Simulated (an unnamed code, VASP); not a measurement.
WCl4: VASP beside the unnamed code

```
CELL_PARAMETERS angstrom
5.66554 -3.17412 -0.11397
5.66554 3.17412 -0.11397
-5.15562 0.00000 6.03213
ATOMIC_POSITIONS crystal
W 0.79245 0.20755 0.00000
W 0.20755 0.79245 0.00000
Cl 0.31052 0.31052 0.84237
Cl 0.77368 0.77368 0.81173
Cl 0.73200 0.20777 0.68753
Cl 0.20777 0.73200 0.68753
Cl 0.79223 0.26800 0.31247
Cl 0.26800 0.79223 0.31247
Cl 0.22632 0.22632 0.18827
Cl 0.68948 0.68948 0.15763
```

Alike in both runs: functional LDA; k mesh 8 × 8 × 6; occupations gaussian, width 0.1 eV; no spin polarisation.

The unnamed code relaxed the structure, and its values are those at the end. VASP's run is a single point on that final structure, the one shown.

|  | VASP | unnamed code |
| --- | --- | --- |
| version | VASP 6.6.1 | unnamed code |
| potentials or method | VASP PAW LDA potentials, release 64 (W_sv, Cl) | scalar-relativistic, plane waves, PAW |
| plane-wave cutoff (eV) | 500 | 420 |
| valence electrons in the cell | 84 | 84 |

VASP gave:

```
gap on the k mesh at the Fermi level (eV) : none
pressure (GPa)                            : 0.2
rms of the force components (eV/Å)        : 0.027
```

**Question.** What did the unnamed code give for the same quantities?

**Answer.** gap on the k mesh at the Fermi level (eV): none; pressure (GPa): 0.0; rms of the force components (eV/Å): 0.001.

The unnamed code warns that its potentials were made for another functional, while VASP's fit it. LDA's correlation is that of Perdew and Zunger in VASP and of Perdew and Wang (1992) in the unnamed code. A gap of «none» marks a metal or a gap that the smearing closes.

Neither program's run includes spin-orbit coupling.

Time and hardware:

- unnamed code: 79 s of wall time on 4 threads of an AMD EPYC 7R43 (Zen 3), started by `dft run input.yaml --threads 4 --pin off --max-ram 10240MiB --backend cpu --events-out ev --progress --plain --runs-dir out`.

Each time is that of a single run on a shared host, so it is rough. The unnamed code's time covers its whole relaxation, of 5 steps. The unnamed code was a development build. These times show the scale of the cost.
